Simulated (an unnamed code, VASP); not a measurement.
One calculation of ZrOs, two programs

INCAR

```
SYSTEM = ZrOs
PREC = Accurate
ENCUT = 520
EDIFF = 1E-6
ISMEAR = -1
SIGMA = 0.03
LREAL = .FALSE.
LASPH = .TRUE.
NELM = 80
ALGO = Normal
ISIF = 2
LWAVE = .FALSE.
LCHARG = .FALSE.
NBANDS = 17
```

The input KPOINTS:

```
Automatic mesh
0
G
  13 13 13
  0 0 0
```

Contents of POSCAR:

```
ZrOs
1.0
    3.2630000000      0.0000000000      0.0000000000
    0.0000000000      3.2630000000      0.0000000000
    0.0000000000      0.0000000000      3.3282600000
Zr Os
1 1
Direct
    0.5000000000      0.5000000000      0.5000000000
    0.0000000000      0.0000000000      0.0000000000
```

Input for the unnamed code:

```yaml
crystal:
  lattice:
    - [3.263, 0.0, 0.0]
    - [0.0, 3.263, 0.0]
    - [0.0, 0.0, 3.32826]
  atoms:
    - { symbol: Zr, position: [0.5, 0.5, 0.5] }
    - { symbol: Os, position: [0.0, 0.0, 0.0] }
kpoints:
  mp_grid: { grid: [13, 13, 13] }
  band_path:
    path:
      - [0.0, 0.0, 0.0]
      - [0.0, 0.5, 0.0]
      - [0.5, 0.5, 0.0]
      - [0.0, 0.0, 0.0]
      - [0.0, 0.0, 0.5]
      - [0.0, 0.5, 0.5]
      - [0.5, 0.5, 0.5]
      - [0.0, 0.0, 0.5]
      - [0.0, 0.5, 0.0]
    npoints: 5
scf:
  occupations: { method: fermi_dirac, width: 0.03 }
hamiltonian:
  xc: lda
  pseudopotentials: { kind: all_electron, lapw: { basis_error: 0.00025 } }
output:
  forces: true
  stress: true
  eigenvalues: true
```

Change from the starting cell: zz strain of +2 %.

Alike in both runs: task single point; functional LDA; k mesh 13 × 13 × 13; occupations fermi-dirac, width 0.03 eV; no spin polarisation.

|  | VASP | unnamed code |
| --- | --- | --- |
| version | VASP 6.6.1 | unnamed code |
| potentials or method | VASP PAW LDA potentials, release 64 (Zr_sv, Os), cutoff 520 eV | all-electron LAPW, scalar-relativistic |

VASP gave:

* pressure (GPa): -11.1
* traceless stress, the component that is largest in VASP (GPa): -2.33

Task: Which values does the unnamed code return?

Result: Pressure (GPa): -11.3; traceless stress, the component that is largest in VASP (GPa): -2.37.

LDA's correlation is that of Perdew and Zunger in VASP and of Perdew and Wang (1992) in the unnamed code. The unnamed code ran all-electron here, and VASP with PAW potentials.

Neither program's run includes spin-orbit coupling.

How long it took:

- unnamed code: 108 s of wall time on 1 thread of an Arm Neoverse V1, started by `dft run input.yaml --threads 1 --pin off --max-ram 3072MiB --backend cpu --events-out ev --progress --plain --runs-dir out`.

Each run was timed once on a shared host, so it is rough. A time includes anything else that the run computed. The unnamed code was a development build.
